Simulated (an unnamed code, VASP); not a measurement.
# Two plane-wave programs on Hf

File POSCAR:

```
Hf
1.0
   -1.7681529262      1.7681529262      1.7681529262
    1.7681529262     -1.7681529262      1.7681529262
    1.7681529262      1.7681529262     -1.7681529262
Hf
1
Direct
    0.0000000000      0.0000000000      0.0000000000
```

INCAR.step1

```
  PREC = Accurate
  ENCUT = 520
  EDIFF = 1E-5
  ISMEAR = -1
  SIGMA = 0.05
  LREAL = F
  LASPH = T
  NELM = 60
  ALGO = Normal
  ISIF = 2
  LWAVE = T
  LCHARG = F
  GGA = PE
  NBANDS = 11
```

File INCAR.step2:

```
  PREC = Accurate
  ENCUT = 520
  EDIFF = 1E-6
  ISMEAR = -1
  SIGMA = 0.05
  LREAL = F
  LASPH = T
  NELM = 60
  ALGO = Normal
  ISIF = 2
  LWAVE = F
  LCHARG = F
  GGA = PE
  LHFCALC = T
  HFSCREEN = 0.2079
  PRECFOCK = Normal
  ISTART = 1
  NBANDS = 11
```

File KPOINTS:

```
Automatic mesh
0
Gamma
  6 6 6
```

Contents of input:

```
crystal:
  lattice:
    - [-1.7681529262, 1.7681529262, 1.7681529262]
    - [1.7681529262, -1.7681529262, 1.7681529262]
    - [1.7681529262, 1.7681529262, -1.7681529262]
  atoms:
    - { symbol: Hf, position: [0.0, 0.0, 0.0] }
hamiltonian:
  xc: hse06
  pseudopotentials: { kind: paw }
kpoints:
  mp_grid: { grid: [6, 6, 6] }
scf:
  occupations: { method: fermi_dirac, width: 0.05 }
output:
  forces: true
  stress: true
  eigenvalues: true
```

Alike in both runs: task single point; functional HSE06; k mesh 6 × 6 × 6; occupations fermi-dirac, width 0.05 eV; no spin polarisation.

|  | VASP | unnamed code |
| --- | --- | --- |
| version | VASP 6.6.1 | unnamed code |
| potentials or method | VASP PAW PBE potentials, release 64 (Hf_pv) | unnamed-code PAW |
| plane-wave cutoff (eV) | 520 | 420 |
| valence electrons in the cell | 10 | 26 |

The unnamed code gave:

| Property | Result |
| --- | --- |
| gap on the k mesh at the Fermi level (eV) | none |
| pressure (GPa) | 4.7 |

Q: Which values does VASP return?

A: gap on the k mesh at the Fermi level (eV): none; pressure (GPa): 2.7.

A gap of «none» marks a metal or a gap that the smearing closes. VASP's potentials hold 10 valence electrons a cell and the unnamed code's 26, so a difference there can come from the potentials and not from the codes.

The k mesh is coarse, so the values compare programs but aren't converged. Neither program's run includes spin-orbit coupling.

Run times:

- unnamed code: 17 s of wall time on 1 NVIDIA H100 GPU, with 2 threads of an AMD EPYC 7R13 (Zen 3).

Each time is that of a single run on a host shared with other jobs, which can slow it. A time includes anything else that the run computed. The unnamed code was a development build. These times show the scale of the cost.
